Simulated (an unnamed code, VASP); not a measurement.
## Two plane-wave programs on SnO2

```
Sn O
1.0
     3.12574    0.00000    0.00000
    -1.56287    2.70697    0.00000
     0.00000    0.00000   10.46935
Sn O
2 4
Direct
  0.00000 0.00000 0.50000
  0.00000 0.00000 0.00000
  0.66667 0.33333 0.40179
  0.66667 0.33333 0.09821
  0.33333 0.66667 0.59821
  0.33333 0.66667 0.90179
```

Alike in both runs: task single point; functional PBE; dispersion D3(BJ); k mesh 12 × 12 × 4; occupations gaussian, width 0.05 eV; no spin polarisation.

|  | VASP | unnamed code |
| --- | --- | --- |
| version | VASP 6.6.1 | unnamed code |
| potentials or method | VASP PAW PBE potentials, release 64 (Sn_d, O) | scalar-relativistic, plane waves, PAW |
| plane-wave cutoff (eV) | 520 | 520 |
| valence electrons in the cell | 52 | 52 |

VASP gave:

```
gap on the k mesh at the Fermi level (eV)                     : 2.61
least direct gap on the mesh (eV)                             : 3.05
pressure (GPa)                                                : 9.4
traceless stress, the component that is largest in VASP (GPa) : -6.38
rms of the force components (eV/Å)                            : 0.224
```

Which values does the unnamed code return?

gap on the k mesh at the Fermi level (eV): 2.64; least direct gap on the mesh (eV): 3.08; pressure (GPa): 8.7; traceless stress, the component that is largest in VASP (GPa): -6.01; rms of the force components (eV/Å): 0.194.

Atom by atom the forces differ by 0.030 eV/Å (rms over components).

Run times:

|  | VASP | unnamed code |
| --- | --- | --- |
| wall time | not given | 3.1 s |
| run on | 1 core | 1 thread |
| processor | AMD EPYC 9R45 (Zen 5) | AMD EPYC 9R45 (Zen 5) |
| launch command | `mpirun -np 1 vasp_std > vasp.out` | `dft run input.yaml --threads 1 --pin off --max-ram 2048MiB --backend cpu --events-out ev --progress --plain --runs-dir out` |

Each time is that of a single run on a shared host, so it is rough. A time includes anything else that the run computed. The unnamed code was a development build. These times show the scale of the cost.
